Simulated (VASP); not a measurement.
A run of VASP 6.6.1 is set up as follows.

File INCAR:

```
PREC = Accurate
ENCUT = 400
EDIFF = 1E-6
ISMEAR = 0
SIGMA = 0.1
LREAL = F
LASPH = T
NELM = 120
ALGO = Normal
ISIF = 2
LWAVE = F
LCHARG = F
LDIPOL = T
IDIPOL = 3
DIPOL = 0.5 0.5 0.500
GGA = PE
IVDW = 12
NBANDS = 18
GGA_COMPAT = F
NELMDL = -8
```

File KPOINTS:

```
regular mesh
0
Gamma
  15 15 1
```

POSCAR

```
PtSe2
1.0
    3.4230000000      0.0000000000      0.0000000000
   -1.7115000000      2.9644049572      0.0000000000
    0.0000000000      0.0000000000     32.0000000000
Pt Se
1 2
Direct
    0.0000000000      0.0000000000      0.5000000000
    0.3333333333      0.6666666667      0.5446562500
    0.3333333333      0.6666666667      0.4553437500
```

Potentials or basis: VASP PAW PBE potentials, release 64 (Pt, Se).

The run is started by

```console
$ cat potpaw_PBE.64/Pt/POTCAR potpaw_PBE.64/Se/POTCAR > POTCAR
$ mpirun -np 1 vasp_std > vasp.out
```

(1) Estimate the largest force.

(2) Estimate the dispersion energy per atom.

(3) Estimate the band gap on the k mesh.

## Answers

(1) 2.378 eV/Å.

(2) -0.344 eV.

(3) zero (bands 11 and 12 overlap by 1.16 eV).

Caveat: spin-orbit coupling is left out, which moves the levels of the heavy elements.

Run time: the PBE+D3(BJ) single point behind this (3 atoms in its input) took 1.8 min of wall time on one MPI rank of Intel Xeon 8481C. The host was shared with other jobs.
